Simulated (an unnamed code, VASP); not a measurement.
# Two plane-wave programs on In3Ga6BP10

Contents of INCAR:

```
ALGO     = Normal         # electronic algorithm
EDIFF    = 1E-6           # SCF threshold, eV
ENCUT    = 520            # plane-wave cutoff, eV
GGA      = PE             # functional
ISIF     = 2              # what is computed and relaxed
ISMEAR   = 0              # smearing method
KPAR     = 4            
LASPH    = T              # aspherical terms in the spheres
LCHARG   = F              # write CHGCAR
LREAL    = Auto         
LWAVE    = F              # write WAVECAR
NBANDS   = 101            # bands
NELM     = 80             # most SCF steps
PREC     = Accurate       # precision mode
SIGMA    = 0.02           # smearing width, eV
```

File KPOINTS:

```
k-points
0
Gamma
  4 4 3
```

File POSCAR:

```
In3Ga6BP10
1.0
    2.7683910000      2.7703600000      5.5056190000
   -2.7702420000     -2.7679170000      5.5053210000
    8.3622780000     -5.5924460000      2.7501080000
B P Ga In
1 10 6 3
Direct
    0.1912499001      0.9924979442      0.6050542807
    0.5281878006      0.8802201923      0.5982174380
    0.4735727893      0.3682319013      0.7876650430
    0.9969421506      0.8801882829      0.7717183712
    0.3808473619      0.8950979390      0.9896753055
    0.8004181301      0.8963335658      0.1955950396
    0.6630254727      0.3703348931      0.4103890963
    0.1568902644      0.8761379682      0.4433951503
    0.0788675993      0.3238471378      0.6023018454
    0.9001639699      0.3719817307      0.9819036901
    0.2772945186      0.3926819990      0.2198575891
    0.1082743499      0.4963785131      0.7815043995
    0.6060407396      0.9990151735      0.7829214677
    0.0147461788      0.0022108322      0.9805561957
    0.2875157015      0.4963957484      0.4247035045
    0.7900779903      0.9997344342      0.4128620017
    0.6980578595      0.4964475489      0.5997391751
    0.3933607639      0.9991736288      0.2176763326
    0.5006321090      0.5012367114      0.9962399148
    0.8978225806      0.5032867583      0.2003424720
```

Input for the unnamed code:

```yaml
crystal:
  lattice:
    - [2.768391, 2.77036, 5.505619]
    - [-2.770242, -2.767917, 5.505321]
    - [8.362278, -5.592446, 2.750108]
  atoms:
    - { symbol: B, position: [0.1912499001, 0.9924979442, 0.6050542807] }
    - { symbol: P, position: [0.5281878006, 0.8802201923, 0.598217438] }
    - { symbol: P, position: [0.4735727893, 0.3682319013, 0.787665043] }
    - { symbol: P, position: [0.9969421506, 0.8801882829, 0.7717183712] }
    - { symbol: P, position: [0.3808473619, 0.895097939, 0.9896753055] }
    - { symbol: P, position: [0.8004181301, 0.8963335658, 0.1955950396] }
    - { symbol: P, position: [0.6630254727, 0.3703348931, 0.4103890963] }
    - { symbol: P, position: [0.1568902644, 0.8761379682, 0.4433951503] }
    - { symbol: P, position: [0.0788675993, 0.3238471378, 0.6023018454] }
    - { symbol: P, position: [0.9001639699, 0.3719817307, 0.9819036901] }
    - { symbol: P, position: [0.2772945186, 0.392681999, 0.2198575891] }
    - { symbol: Ga, position: [0.1082743499, 0.4963785131, 0.7815043995] }
    - { symbol: Ga, position: [0.6060407396, 0.9990151735, 0.7829214677] }
    - { symbol: Ga, position: [0.0147461788, 0.0022108322, 0.9805561957] }
    - { symbol: Ga, position: [0.2875157015, 0.4963957484, 0.4247035045] }
    - { symbol: Ga, position: [0.7900779903, 0.9997344342, 0.4128620017] }
    - { symbol: Ga, position: [0.6980578595, 0.4964475489, 0.5997391751] }
    - { symbol: In, position: [0.3933607639, 0.9991736288, 0.2176763326] }
    - { symbol: In, position: [0.500632109, 0.5012367114, 0.9962399148] }
    - { symbol: In, position: [0.8978225806, 0.5032867583, 0.200342472] }
basis:
  ecutwfc: 420
kpoints:
  mp_grid: { grid: [4, 4, 3] }
hamiltonian:
  xc: pbe
scf:
  occupations: { method: gaussian, width: 0.02 }
  n_extra_bands: 10
output:
  forces: true
  stress: true
  eigenvalues: true
  populations: true
  dos:
    method: { smearing: { sigma: 0.1, scheme: gaussian } }
    projected: true
    de: 0.02
```

Alike in both runs: task single point; functional PBE; k mesh 4 × 4 × 3; occupations gaussian, width 0.02 eV; no spin polarisation.

|  | VASP | unnamed code |
| --- | --- | --- |
| version | VASP 6.6.1 | unnamed code |
| potentials or method | VASP PAW PBE potentials, release 64 (B, P, Ga_d, In_d) | scalar-relativistic, plane waves, PAW |
| plane-wave cutoff (eV) | 520 | 420 |
| valence electrons in the cell | 170 | 170 |

VASP gave:

| Property | Result |
| --- | --- |
| gap on the k mesh at the Fermi level (eV) | 0.97 |
| least direct gap on the mesh (eV) | 0.97 |
| pressure (GPa) | 0.0 |
| rms of the force components (eV/Å) | 0.008 |

Which values does the unnamed code return?

gap on the k mesh at the Fermi level (eV): 0.97; least direct gap on the mesh (eV): 0.97; pressure (GPa): 0.0; rms of the force components (eV/Å): 0.006.

Atom by atom the forces differ by 0.004 eV/Å (rms over components).

Time and hardware:

|  | unnamed code | VASP |
| --- | --- | --- |
| wall time | 48 s | not given |
| run on | 4 threads | 4 cores (one MPI rank each) |
| processor | AMD EPYC 7R43 (Zen 3) | virtual AMD Turin |
| launch command | `dft run input.yaml --threads 4 --pin off --max-ram 9216MiB --backend cpu --events-out ev --progress --plain --runs-dir out` | `mpirun -np 4 vasp_std > vasp.out` |

Each run was timed once on a shared host, so it is rough. A time includes anything else that the run computed. The unnamed code was a development build.
